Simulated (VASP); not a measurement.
Set up this calculation in VASP 6.6.1, as the native input.

```yaml
Task: density of states
Functional: PBE
Potentials_or_basis: VASP PAW PBE potentials, release 64 (Hf_pv)
Cutoff: 520 eV
k_mesh: 13 × 13 × 13
Occupations: fermi-dirac, width 0.05 eV
Spin: no spin polarisation
Dipole_correction: no
k_mesh_for_the_DOS: 20 × 20 × 20
Occupations_for_the_DOS: tetrahedron
Further_INCAR_settings: ALGO = Normal; EDIFF = 1e-07
```

Hf:

```
CELL_PARAMETERS angstrom
0.00000 2.24240 2.24240
2.24240 0.00000 2.24240
2.24240 2.24240 0.00000
ATOMIC_POSITIONS crystal
Hf 0.00000 0.00000 0.00000
```

The input as run:

POSCAR

```
Hf
1.0
    0.0000000000      2.2424017025      2.2424017025
    2.2424017025      0.0000000000      2.2424017025
    2.2424017025      2.2424017025      0.0000000000
Hf
1
Direct
    0.0000000000      0.0000000000      0.0000000000
```

INCAR.step1

```
ALGO = Normal
EDIFF = 1E-7
ENCUT = 520
GGA = PE
ISIF = 2
ISMEAR = -1
LASPH = True
LCHARG = True
LMAXMIX = 4
LREAL = False
LWAVE = False
NBANDS = 11
NELM = 80
PREC = Accurate
SIGMA = 0.05
```

KPOINTS.step1

```
k-points
0
Gamma
  13 13 13
```

INCAR.step2

```
ALGO = Normal
EDIFF = 1E-7
ENCUT = 520
GGA = PE
ICHARG = 11
ISIF = 2
ISMEAR = -5
LASPH = True
LCHARG = False
LMAXMIX = 4
LORBIT = 11
LREAL = False
LWAVE = False
NEDOS = 2001
NELM = 80
PREC = Accurate
SIGMA = 0.05
```

KPOINTS.step2

```
k-points
0
Gamma
  20 20 20
```

Potentials or basis: VASP PAW PBE potentials, release 64 (Hf_pv).

Launch:

```console
$ cat potpaw_PBE.64/Hf_pv/POTCAR > POTCAR
$ cp INCAR.step1 INCAR
$ cp KPOINTS.step1 KPOINTS
$ mpirun -np 1 vasp_std > vasp.out
$ cp INCAR.step2 INCAR
$ cp KPOINTS.step2 KPOINTS
$ mpirun -np 1 vasp_std > vasp.out
```

It gave:

* Valence electrons inside the program's atomic spheres: Hf 8.31

Caveat: spin-orbit coupling is left out, which moves the levels of the heavy elements.

Wall time 29 s on 1 thread of Intel(R) Xeon(R) Platinum 8488C (Sapphire Rapids), with other jobs on the host, peak memory 0.18 GiB.
